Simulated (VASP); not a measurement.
Wanted: the native input for a VASP 6.6.1 run.

```yaml
Task: single point
Functional: LDA
Potentials_or_basis: VASP PAW LDA potentials, release 64 (V_sv, Ru_pv)
Cutoff: 500 eV
k_mesh: 9 × 9 × 9
Occupations: fermi-dirac, width 0.05 eV
Spin: no spin polarisation
Dipole_correction: no
Further_INCAR_settings: ALGO = Normal; EDIFF = 1e-06; NBANDS = 20
```

The structure of VRu lies in POSCAR:

```
VRu
1.0
    2.9900000000      0.0000000000      0.0000000000
    0.0000000000      2.9900000000      0.0000000000
    0.0000000000      0.0000000000      2.9900000000
V Ru
1 1
Direct
    0.5000000000      0.5000000000      0.5000000000
    0.0000000000      0.0000000000      0.0000000000
```

The input as run:

INCAR

```
SYSTEM = VRu
ALGO = Normal ; EDIFF = 1E-6
ENCUT = 500 ; GGA_COMPAT = .False.
ISIF = 2 ; ISMEAR = -1
LASPH = .True. ; LCHARG = .False.
LREAL = .False. ; LWAVE = .False.
NBANDS = 20 ; NELM = 120
PREC = Accurate ; SIGMA = 0.05
```

KPOINTS

```
k-points
0
Gamma
  9 9 9
  0 0 0
```

Potentials or basis: VASP PAW LDA potentials, release 64 (V_sv, Ru_pv).

Run with:

```bash
$ cat potpaw_LDA.64/V_sv/POTCAR potpaw_LDA.64/Ru_pv/POTCAR > POTCAR
$ mpirun -np 1 vasp_std > vasp.out
```

Results of the run:

| Item | Value |
| --- | --- |
| Pressure | -10.4 GPa |
| Band gap on the k mesh | zero (an odd number of electrons rules out a gap without spin polarisation) |

Caveat: the cell stands under tension.

It took 9 s on 1 thread of Intel Xeon 8481C, on a shared host, peak memory 0.14 GiB.
